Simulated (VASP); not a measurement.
Set up this calculation in VASP 6.6.1, as the native input.

| Property | Result |
| --- | --- |
| Task | single point |
| Functional | PBE |
| Potentials or basis | VASP PAW PBE potentials, release 64 (Cd, Sb, O) |
| Cutoff | 520 eV |
| k mesh | 4 × 4 × 8 |
| Occupations | gaussian, width 0.02 eV |
| Spin | no spin polarisation |
| Dipole correction | no |
| Further INCAR settings | ALGO = Normal; EDIFF = 1e-07; NBANDS = 59 |

The structure of CdSb2O4 lies in POSCAR:

```
CdSb2O4
1.0
    6.8478657361      0.0000000000      0.0000000000
    0.0000000000      9.8918013997      0.0000000000
    0.0000000000      0.0000000000      3.3920473900
Cd Sb O
2 4 8
Direct
    0.5000000000      0.5000000000      0.0000000000
    0.0000000000      0.0000000000      0.0000000000
    0.0851452021      0.6994646029      0.5000000000
    0.9148547979      0.3005353971      0.5000000000
    0.5851452021      0.8005353971      0.5000000000
    0.4148547979      0.1994646029      0.5000000000
    0.6816614517      0.6988605269      0.0000000000
    0.3183385483      0.3011394731      0.0000000000
    0.6192422416      0.3672209395      0.5000000000
    0.3807577584      0.6327790605      0.5000000000
    0.1816614517      0.8011394731      0.0000000000
    0.8183385483      0.1988605269      0.0000000000
    0.8807577584      0.8672209395      0.5000000000
    0.1192422416      0.1327790605      0.5000000000
```

These files were run (other wordings do the same):

INCAR

```
  PREC = Accurate
  ENCUT = 520
  EDIFF = 1E-7
  ISMEAR = 0
  SIGMA = 0.02
  LREAL = F
  LASPH = T
  NELM = 100
  ALGO = Normal
  ISIF = 2
  LWAVE = F
  LCHARG = F
  GGA = PE
  NBANDS = 59
```

KPOINTS

```
regular mesh
0
Gamma
  4 4 8
```

Potentials or basis: VASP PAW PBE potentials, release 64 (Cd, Sb, O).

Run with:

```sh
$ cat potpaw_PBE.64/Cd/POTCAR potpaw_PBE.64/Sb/POTCAR potpaw_PBE.64/O/POTCAR > POTCAR
$ mpirun -np 1 vasp_std > vasp.out
```

Results of the run:

```json
{"Pressure": "2.9 GPa", "Largest force": "0.100 eV/Å", "Band gap on the k mesh": "2.11 eV (least direct gap 2.33 eV)"}
```

Caveat: spin-orbit coupling is left out, which moves the levels of the heavy elements.

Wall time 24 min on 1 thread of Intel(R) Xeon(R) Processor (Emerald Rapids) (shared host), peak memory 0.66 GiB.
